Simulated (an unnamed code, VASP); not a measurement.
# I in VASP and in the unnamed code

```
I
1.0
     5.18693    0.00000    0.00000
    -2.59347    4.49202    0.00000
     0.00000    0.00000    5.88475
I
3
Cartesian
  1.1691 0.0000 1.9616
  -0.5846 1.0125 3.9232
  2.0089 3.4795 0.0000
```

Alike in both runs: task relaxation of cell and atoms; functional PBEsol; k mesh 6 × 6 × 4; occupations gaussian, width 0.1 eV; no spin polarisation.

```csv
,VASP,unnamed code
version,VASP 6.6.1,unnamed code
potentials or method,"VASP PAW PBE potentials, release 64 (I)","scalar-relativistic, plane waves, PAW"
plane-wave cutoff (eV),600,420
valence electrons in the cell,21,51
```

```tsv
	VASP	unnamed code	unnamed code less VASP
gap on the k mesh at the Fermi level, each at its own relaxed structure (eV)	none	none	-
relaxed volume (Å³/atom)	42.68	38.43	-4.244
relaxed length of the cell vector where the two differ most in proportion (Å)	8.640	6.016	-2.6235
```

VASP's potentials were made for PBE, not for PBEsol. A gap of «none» marks a metal or a gap that the smearing closes. One of these differences is far larger than is usual between the two programs; its cause wasn't traced. VASP's potentials hold 21 valence electrons a cell and the unnamed code's 51, so a difference there can come from the potentials and not from the codes.

Neither program's run includes spin-orbit coupling.
